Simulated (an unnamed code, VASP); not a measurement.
## Two plane-wave programs on Ir

```
Ir
1.0
     2.75138    0.00000    0.00000
    -1.37569    2.38276    0.00000
     0.00000    0.00000    4.46229
Ir
2
Direct
  0.33333 0.66667 0.25000
  0.66667 0.33333 0.75000
```

Alike in both runs: functional LDA; k mesh 8 × 8 × 5; occupations fermi-dirac, width 0.05 eV; non-collinear spin, spin-orbit coupling.

|  | VASP | unnamed code |
| --- | --- | --- |
| version | VASP 6.6.1 | unnamed code |
| potentials or method | VASP PAW LDA potentials, release 64 (Ir_sv_GW) | unnamed-code PAW |
| plane-wave cutoff (eV) | 560 | 420 |
| valence electrons in the cell | 34 | 34 |
| task | single point | band structure |

```tsv
	VASP	unnamed code	unnamed code less VASP
pressure (GPa)	-15.5	-16.4	-0.85
traceless stress, the component that is largest in VASP (GPa)	-0.07	-0.22	-0.148
```

LDA's correlation is that of Perdew and Zunger in VASP and of Perdew and Wang (1992) in the unnamed code.

How long it took:

- unnamed code: 18 s of wall time on 2 threads of an Arm Neoverse V1, started by `dft run input.yaml --threads 2 --pin off --max-ram 5632MiB --backend cpu --events-out ev --progress --plain --runs-dir out`.

Each time is that of a single run on a shared host, so it is rough. A time includes anything else that the run computed. The unnamed code was a development build.
